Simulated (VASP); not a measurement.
Mo4S9: single point with PBEsol

System: Mo4S9, a slab with vacuum.

```
S Mo
1.0
     3.12041    0.00000    0.00000
    -1.56020   12.20534    0.00000
     0.00000    0.00000   26.46541
S Mo
18 8
Cartesian
  0.0000 4.4727 7.5000
  1.5602 1.5302 8.1855
  1.5602 10.4757 8.8475
  0.0000 7.5332 9.5330
  1.5602 4.2733 10.1950
  0.0000 1.3308 10.8805
  0.0000 10.2763 11.5425
  1.5602 7.3337 12.2280
  0.0000 4.0739 12.8900
  1.5602 1.1313 13.5755
  1.5602 10.0768 14.2375
  0.0000 7.1343 14.9229
  1.5602 3.8744 15.5849
  0.0000 0.9319 16.2704
  0.0000 9.8774 16.9324
  1.5602 6.9348 17.6179
  0.0000 3.6750 18.2799
  1.5602 0.7324 18.9654
  1.5602 6.0029 8.5165
  0.0000 12.0059 9.8640
  0.0000 5.8035 11.2115
  1.5602 11.8065 12.5590
  1.5602 5.6041 13.9065
  0.0000 11.6070 15.2539
  0.0000 5.4046 16.6014
  1.5602 11.4076 17.9489
```

| Item | Value |
| --- | --- |
| Program | VASP 6.6.1 |
| Task | single point |
| Functional | PBEsol |
| Potentials or basis | VASP PAW PBE potentials, release 64 (S, Mo_sv) |
| Cutoff | 400 eV |
| k mesh | 11 × 3 × 1 |
| Occupations | gaussian, width 0.1 eV |
| Spin | no spin polarisation |

```json
{"Largest force": "3.701 eV/Å", "Band gap on the k mesh": "zero (bands 110 and 111 overlap by 0.13 eV)"}
```

Forces in eV/Å, atoms in the order of the input:
```
S    0.000  1.670 -0.062
S   -0.001 -0.995  0.677
S    0.000  1.184  0.229
S    0.000  0.439 -0.950
S    0.000  0.763 -1.029
S    0.000 -0.213 -0.135
S    0.000  0.074  0.264
S    0.000 -0.042 -0.190
S    0.000  0.175 -0.148
S    0.000 -0.175  0.148
S    0.000  0.041  0.190
S    0.000 -0.074 -0.264
S    0.000  0.213  0.135
S    0.000 -0.763  1.029
S    0.000 -0.439  0.950
S    0.000 -1.184 -0.229
S    0.001  0.995 -0.677
S    0.000 -1.670  0.062
Mo   0.000 -3.133  1.968
Mo   0.000  0.194 -1.057
Mo   0.000  0.136  0.178
Mo   0.000 -0.078 -0.132
Mo   0.000  0.078  0.132
Mo   0.000 -0.136 -0.178
Mo   0.000 -0.194  1.057
Mo   0.000  3.134 -1.968
```

Levels at points of the mesh, in eV from the Fermi level:
| k point | band 107 | band 108 | band 109 | band 110 | band 111 | band 112 | band 113 | band 114 |
| --- | --- | --- | --- | --- | --- | --- | --- | --- |
| (0.00, 0.00, 0.00) | -0.44 | -0.32 | -0.21 | -0.19 | -0.03 | 0.00 | 0.10 | 0.40 |

It took 49 min on 4 MPI ranks on Oxide Virtual Turin-like Processor, on a shared host, peak memory 1.3 GiB a rank.

Caveat: the PAW data sets were made with another functional, which shifts forces and pressure a little.
